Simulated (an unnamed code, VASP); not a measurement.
## YI: VASP beside the unnamed code

The input INCAR:

```
SYSTEM = YI
ALGO = Normal
EDIFF = 1E-7
ENCUT = 520
ISIF = 2
ISMEAR = -1
ISPIN = 2
LASPH = .TRUE.
LCHARG = .FALSE.
LMAXMIX = 4
LORBIT = 11
LREAL = .FALSE.
LWAVE = .FALSE.
MAGMOM = 0.6 0.6 0 0
NBANDS = 30
NELM = 150
PREC = Accurate
SIGMA = 0.05
```

KPOINTS

```
k-points
0
G
  7 7 3
  0 0 0
```

File POSCAR:

```
YI
1.0
    4.0335613826      0.0000000000      0.0000000000
   -2.0167806913      3.4931666250      0.0000000000
    0.0000000000      0.0000000000     11.2967757953
Y I
2 2
Direct
    0.6666666667      0.3333333333      0.6267270000
    0.3333333333      0.6666666667      0.3732730000
    0.3333333333      0.6666666667      0.8199750000
    0.6666666667      0.3333333333      0.1800250000
```

Input for the unnamed code:

```yaml
crystal:
  lattice:
    - [4.0335613826, 0.0, 0.0]
    - [-2.0167806913, 3.493166625, 0.0]
    - [0.0, 0.0, 11.2967757953]
  atoms:
    - { symbol: "Y", position: [0.6666666667, 0.3333333333, 0.626727], spin: 0.6 }
    - { symbol: "Y", position: [0.3333333333, 0.6666666667, 0.373273], spin: 0.6 }
    - { symbol: I, position: [0.3333333333, 0.6666666667, 0.819975] }
    - { symbol: I, position: [0.6666666667, 0.3333333333, 0.180025] }
magnetization:
  spin_polarized: true
kpoints:
  mp_grid: { grid: [7, 7, 3] }
scf:
  occupations: { method: fermi_dirac, width: 0.05 }
hamiltonian:
  xc: lda
  pseudopotentials: { kind: paw }
output:
  forces: true
  stress: true
  eigenvalues: true
  populations: true
  write_density: true
  write_potential: true
  elf: true
  volumetric_format: npy
```

Change from the starting cell: volume scaled by 1.06, PAW files.

Alike in both runs: task single point; functional LDA; k mesh 7 × 7 × 3; occupations fermi-dirac, width 0.05 eV; collinear spin.

|  | VASP | unnamed code |
| --- | --- | --- |
| version | VASP 6.6.1 | unnamed code |
| potentials or method | VASP PAW LDA potentials, release 64 (Y_sv, I) | PAW with the unnamed code's default frozen-core files, scalar-relativistic |
| plane-wave cutoff (eV) | 520 | 420 |
| valence electrons in the cell | 36 | 56 |

The unnamed code gave:

| Quantity | Value |
| --- | --- |
| pressure (GPa) | -4.6 |
| traceless stress, the component that is largest in VASP (GPa) | -0.20 |
| rms of the force components (eV/Å) | 0.296 |
| net moment per atom (μB) | 0.27 |
| size of the moment on the site where the two differ most (μB) | 0.24 |

**Question.** Which values does VASP return?

**Answer.** Pressure (GPa): -4.6; traceless stress, the component that is largest in VASP (GPa): -0.16; rms of the force components (eV/Å): 0.298; net moment per atom (μB): 0.23; size of the moment on the site where the two differ most (μB): 0.26.

LDA's correlation is that of Perdew and Zunger in VASP and of Perdew and Wang (1992) in the unnamed code. Site moments also hang on the region over which each program counts them. Atom by atom the forces differ by 0.006 eV/Å (rms over components). VASP's potentials hold 36 valence electrons a cell and the unnamed code's 56, so a difference there can come from the potentials and not from the codes.

Spin-orbit coupling is off throughout.

Run times:

|  | VASP | unnamed code |
| --- | --- | --- |
| wall time | not given | 13 s |
| run on | 1 core | 2 threads |
| processor | AMD EPYC 7R43 (Zen 3) | Arm Neoverse V1 |
| launch command | `mpirun -np 1 vasp_std > vasp.out` | `dft run input.yaml --threads 2 --pin off --max-ram 6144MiB --backend cpu --events-out ev --progress --plain --runs-dir out` |

Each time is that of a single run on a host shared with other jobs, which can slow it. A time includes anything else that the run computed. The unnamed code was a development build.
